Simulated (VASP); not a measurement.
# Cr (Im-3m) in VASP: single point with PBE

Aim: the single point of Cr with PBE.

Everything below comes from runs of VASP 6.6.1. Logs are shortened: lines on timing, memory, paths and dates and some standing lists are left out, and cuts for length are marked.

### 1 The cell of the first run

The structure is cubic, space group Im-3m (No. 229). The conventional cell has a = 2.885 Å, b = 2.885 Å, c = 2.885 Å, α = 90.00°, β = 90.00°, γ = 90.00°. Cr (site symmetry m-3m) has 14 Cr at 2.50 to 2.88 Å within 3.3 Å.

### 2 Single point, PBE, collinear spin, ferromagnetic start

The input, INCAR:

```
PREC = Accurate ; ENCUT = 500
EDIFF = 1E-6 ; ISMEAR = 0
SIGMA = 0.1 ; LREAL = F
LASPH = T ; NELM = 200
ALGO = Normal ; ISIF = 2
LWAVE = F ; LCHARG = F
ISPIN = 2 ; MAGMOM = 1.2 1.2
LORBIT = 11 ; LMAXMIX = 4
GGA = PE ; NBANDS = 23
GGA_COMPAT = F
```

The input, KPOINTS:

```
Automatic mesh
0
Gamma
  6 6 6
```

The input, POSCAR:

```
Cr
1.0
    2.8850000000      0.0000000000      0.0000000000
    0.0000000000      2.8850000000      0.0000000000
    0.0000000000      0.0000000000      2.8850000000
Cr
2
Direct
    0.0000000000      0.0000000000      0.0000000000
    0.5000000000      0.5000000000      0.5000000000
```

Potentials or basis: VASP PAW PBE potentials, release 64 (Cr_pv).

Started as:

```bash
$ cat potpaw_PBE.64/Cr_pv/POTCAR > POTCAR
$ mpirun -np 1 vasp_std > vasp.out
```

OUTCAR:

```text
PREC = Accurate
   ENCUT = 500
   EDIFF = 1E-6
   ISMEAR = 0
   LREAL = F
   LASPH = T
   NELM = 200
   ISIF = 2
   ISPIN = 2
   LORBIT = 11
   GGA = PE

 ion  position               nearest neighbor table
   1  0.000  0.000  0.000-   2 2.50   2 2.50   2 2.50   2 2.50   2 2.50   2 2.50   2 2.50   2 2.50

   2  0.500  0.500  0.500-   1 2.50   1 2.50   1 2.50   1 2.50   1 2.50   1 2.50   1 2.50   1 2.50

  LATTYP: Found a simple cubic cell.
 ALAT       =     2.8850000000

  Lattice vectors:

 A1 = (   2.8850000000,   0.0000000000,   0.0000000000)
 A2 = (   0.0000000000,   2.8850000000,   0.0000000000)
 A3 = (   0.0000000000,   0.0000000000,   2.8850000000)

Analysis of symmetry for initial positions (statically):
=====================================================================
 Subroutine PRICEL returns following result:

  LATTYP: Found a body centered cubic cell.
 ALAT       =     2.8850000000

  Lattice vectors:

 A1 = (   1.4425000000,   1.4425000000,  -1.4425000000)
 A2 = (  -1.4425000000,   1.4425000000,   1.4425000000)
 A3 = (   1.4425000000,  -1.4425000000,   1.4425000000)

   2 primitive cells build up your supercell.

 Routine SETGRP: Setting up the symmetry group for a
 simple cubic supercell.

 Subroutine GETGRP returns: Found 48 space group operations
 (whereof 48 operations were pure point group operations)
 out of a pool of 48 trial point group operations.

The static configuration has the point symmetry O_h .

Analysis of symmetry for dynamics (positions and initial velocities):
=====================================================================
 Subroutine PRICEL returns following result:

  LATTYP: Found a body centered cubic cell.
 ALAT       =     2.8850000000

  Lattice vectors:

 A1 = (   1.4425000000,   1.4425000000,  -1.4425000000)
 A2 = (  -1.4425000000,   1.4425000000,   1.4425000000)
 A3 = (   1.4425000000,  -1.4425000000,   1.4425000000)

   2 primitive cells build up your supercell.

 Routine SETGRP: Setting up the symmetry group for a
 simple cubic supercell.

 Subroutine GETGRP returns: Found 48 space group operations
 (whereof 48 operations were pure point group operations)
 out of a pool of 48 trial point group operations.

The dynamic configuration has the point symmetry O_h .

Analysis of structural, dynamic, and magnetic symmetry:
=====================================================================
 Subroutine PRICEL returns following result:

  LATTYP: Found a body centered cubic cell.
 ALAT       =     2.8850000000

  Lattice vectors:

 A1 = (   1.4425000000,   1.4425000000,  -1.4425000000)
 A2 = (  -1.4425000000,   1.4425000000,   1.4425000000)
 A3 = (   1.4425000000,  -1.4425000000,   1.4425000000)

   2 primitive cells build up your supercell.

 Routine SETGRP: Setting up the symmetry group for a
 simple cubic supercell.

 Subroutine GETGRP returns: Found 48 space group operations
 (whereof 48 operations were pure point group operations)
 out of a pool of 48 trial point group operations.

The overall configuration has the point symmetry O_h .

 Subroutine INISYM returns: Found 48 space group operations
 (whereof 48 operations are pure point group operations),
 and found     2 'primitive' translations

----------------------------------------------------------------------------------------

                                     Primitive cell

  volume of cell :      12.0063

  direct lattice vectors                    reciprocal lattice vectors
     1.442500000  1.442500000 -1.442500000     0.346620451  0.346620451  0.000000000
    -1.442500000  1.442500000  1.442500000    -0.000000000  0.346620451  0.346620451
     1.442500000 -1.442500000  1.442500000     0.346620451  0.000000000  0.346620451

  length of vectors
     2.498483290  2.498483290  2.498483290     0.490195342  0.490195342  0.490195342

  position of ions in fractional coordinates (direct lattice)
     0.000000000  0.000000000  0.000000000

  ion indices of the primitive-cell ions
   primitive index   ion index
                 1           1

----------------------------------------------------------------------------------------

 KPOINTS: Automatic mesh

Automatic generation of k-mesh.
 Grid dimensions read from file:
 generate k-points for:    6    6    6

 Generating k-lattice:

  Cartesian coordinates                     Fractional coordinates (reciprocal lattice)
     0.057770075  0.000000000  0.000000000     0.166666667  0.000000000  0.000000000
     0.000000000  0.057770075  0.000000000     0.000000000  0.166666667  0.000000000
     0.000000000  0.000000000  0.057770075     0.000000000  0.000000000  0.166666667

  Length of vectors
     0.057770075  0.057770075  0.057770075

  Shift w.r.t. Gamma in fractional coordinates (k-lattice)
     0.000000000  0.000000000  0.000000000

 Subroutine IBZKPT returns following result:
 ===========================================

 Found     20 irreducible k-points:

 Following reciprocal coordinates:
            Coordinates               Weight
  0.000000  0.000000  0.000000      1.000000
  0.166667  0.000000  0.000000      6.000000
  0.333333  0.000000  0.000000      6.000000
  0.500000  0.000000  0.000000      3.000000
  0.166667  0.166667  0.000000     12.000000
  0.333333  0.166667  0.000000     24.000000
[... 12 lines left out ...]
  0.500000  0.500000  0.333333      6.000000
  0.500000  0.500000  0.500000      1.000000
   k-points           NKPTS =     20   k-points in BZ     NKDIM =     20   number of bands    NBANDS=     23
   number of dos      NEDOS =    301   number of ions     NIONS =      2
   total plane-waves  NPLWV =  13824
   dimension x,y,z NGX =    24 NGY =   24 NGZ =   24
   dimension x,y,z NGXF=    48 NGYF=   48 NGZF=   48
   ions per type =               2
   NGX,Y,Z   is equivalent  to a cutoff of  13.83, 13.83, 13.83 a.u.
   NGXF,Y,Z  is equivalent  to a cutoff of  27.66, 27.66, 27.66 a.u.
 SYSTEM =  unknown system
   PREC   = accura    normal or accurate (medium, high low for compatibility)
   ISTART =      0    job   : 0-new  1-cont  2-samecut
   ICHARG =      2    charge: 1-file 2-atom 10-const
   ISPIN  =      2    spin polarized calculation?
   LNONCOLLINEAR =      F non collinear calculations
   LSORBIT =      F    spin-orbit coupling
   LASPH  =      T    aspherical Exc in radial PAW
   ENCUT  =  500.0 eV  36.75 Ry    6.06 a.u.   5.26  5.26  5.26*2*pi/ulx,y,z
   NELM   =    200;   NELMIN=  2; NELMDL= -5     # of ELM steps
   EDIFF  = 0.1E-05   stopping-criterion for ELM
   LREAL  =      F    real-space projection
   EDIFFG = 0.1E-04   stopping-criterion for IOM
   NSW    =      0    number of steps for IOM
   IBRION =     -1    ionic relax: 0-MD 1-quasi-New 2-CG
   NFREE  =      0    steps in history (QN), initial steepest desc. (CG)
   ISIF   =      2    stress and relaxation
   ISYM   =      2    0-nonsym 1-usesym 2-fastsym
   POTIM  = 0.5000    time-step for ionic-motion
   TEBEG  =    0.0;   TEEND  =   0.0 temperature during run
   PSTRESS=    0.0 pullay stress
   NELECT =      24.0000    total number of electrons
   NUPDOWN=      -1.0000    fix difference up-down
   EMIN   =  10.00;   EMAX   =-10.00  energy-range for DOS
   EFERMI =   0.00;   METHOD = LEGACY
   ISMEAR =     0;   SIGMA  =   0.10  broadening in eV -4-tet -1-fermi 0-gaus
   EFERMI_NEDOS =   21; number of points for ismear=-14 and -15
   IALGO  =     38    algorithm
   IMIX   =      4    mixing-type and parameters
     AMIX     =   0.40;   BMIX     =  1.00
     AMIX_MAG =   1.60;   BMIX_MAG =  1.00
  volume/ion in A,a.u.               =      12.01        81.02
  Fermi-wavevector in a.u.,A,eV,Ry     =   1.636814  3.093131 36.452202  2.679161
  Thomas-Fermi vector in A             =   2.728058
   LORBIT       =     11    0 simple, 1 ext, 2 COOP (PROOUT), +10 PAW based schemes
   GGA     = PE    functional components
   LHFCALC =     F    Hartree Fock is set to
   AEXX    =    0.0000 exact exchange contribution
   IVDW    =     0    specifies the selected vdW correction
   LEPSILON=     F    determine dielectric tensor
   LRPA    =     F    only Hartree local field effects (RPA)
 spin polarized calculation
 Gauss-broadening in eV      SIGMA  =   0.10
  energy-cutoff  :      500.00
  volume of cell :       24.01
 maximum number of plane-waves:       627
 NGX is ok and might be reduce to    24

 number of electron      23.9999981 magnetization      -0.0000576

 number of electron      23.9999981 magnetization       0.0000168

 Free energy of the ion-electron system (eV)
  ---------------------------------------------------
  ext. energy  EPLUGINS =         0.00000000
  ---------------------------------------------------
  free energy    TOTEN  =       -19.03158064 eV

  energy without entropy =      -19.02666799  energy(sigma->0) =      -19.02912432

 E-fermi :  10.3334     XC(G=0): -13.4529

 val. band max:       10.3005128482   @ k =   0.1667   0.1667   0.0000
 cond. band min:      10.5925999041   @ k =   0.5000   0.1667   0.0000
 fundamental gap:      0.2920870559
 Fermi energy:        10.3333720249

 spin component 1

 k-point     1 :       0.0000    0.0000    0.0000
  band No.  band energies     occupation
      1     -32.9254      1.00000
      2     -32.9254      1.00000
      3     -32.9254      1.00000
      4     -32.3670      1.00000
      5     -32.3670      1.00000
      6     -32.3670      1.00000
[... 493 lines left out ...]
      6     -32.7659      1.00000
[... 15 lines left out ...]
     22      20.3247      0.00000
     23      20.3247      0.00000
 Fermi energy:        10.3333720249

 spin component 2

 k-point     1 :       0.0000    0.0000    0.0000
  band No.  band energies     occupation
      1     -32.9254      1.00000
      2     -32.9254      1.00000
      3     -32.9254      1.00000
      4     -32.3670      1.00000
      5     -32.3670      1.00000
      6     -32.3670      1.00000
[... 509 lines left out ...]
     22      20.3247      0.00000
     23      20.3247      0.00000

------------------------ aborting loop because EDIFF is reached ----------------------------------------

  FORCE on cell =-STRESS in cart. coord.  units (eV):
  Direction    XX          YY          ZZ          XY          YZ          ZX
  --------------------------------------------------------------------------------------
  -------------------------------------------------------------------------------------
  Total       -1.4740779     -1.4740779     -1.4740779      0.0000000      0.0000000      0.0000000
  in kB      -98.3543503    -98.3543503    -98.3543503      0.0000000      0.0000000      0.0000000
  external PRESSURE =     -98.3543503 kB  Pullay stress =       0.0000000 kB

 VOLUME and BASIS-vectors are now :
 -----------------------------------------------------------------------------
  energy-cutoff  :      500.00
  volume of cell :       24.01
      direct lattice vectors                 reciprocal lattice vectors
     2.885000000  0.000000000  0.000000000     0.346620451  0.000000000  0.000000000
     0.000000000  2.885000000  0.000000000     0.000000000  0.346620451  0.000000000
     0.000000000  0.000000000  2.885000000     0.000000000  0.000000000  0.346620451

 POSITION                                       TOTAL-FORCE (eV/Angst)
 -----------------------------------------------------------------------------------
      0.00000      0.00000      0.00000        -0.000000      0.000000     -0.000000
      1.44250      1.44250      1.44250         0.000000     -0.000000      0.000000
 -----------------------------------------------------------------------------------
    total drift:                                0.000000      0.000000     -0.000000

  FREE ENERGIE OF THE ION-ELECTRON SYSTEM (eV)
  ---------------------------------------------------
  free  energy   TOTEN  =       -19.0315806366 eV

  energy  without entropy=      -19.0266679938  energy(sigma->0) =      -19.02912432

 total charge

# of ion       s       p       d       tot
------------------------------------------
    1        0.427   6.385   4.163  10.974
    2        0.427   6.385   4.163  10.974
--------------------------------------------------
tot          0.853  12.770   8.325  21.948

 magnetization (x)

# of ion       s       p       d       tot
------------------------------------------
    1       -0.000  -0.000   0.000   0.000
    2       -0.000  -0.000   0.000   0.000
--------------------------------------------------
tot         -0.000  -0.000   0.000   0.000
```

Wall time 17 s (1 thread of Intel Xeon (Emerald Rapids), shared host); peak memory 0.15 GiB.

What came out:

```
Free energy                                           : -19.0316 eV
Pressure                                              : -9.8 GPa
Band gap on the k mesh                                : zero (filled and empty bands overlap)
Net moment                                            : 0.00 μB per cell
Valence electrons inside the program's atomic spheres : Cr 10.97
```

Caveat: the k points lie up to 0.36 Å⁻¹ apart, too coarse for converged energies and pressures of a metal; an empty level that is flat over the whole mesh can mark a ghost state of the potentials, or a narrow d or f band; the moments typed at the start vanished in this run.

The gap in the log of VASP goes by the Fermi energy; the results here count the filled bands.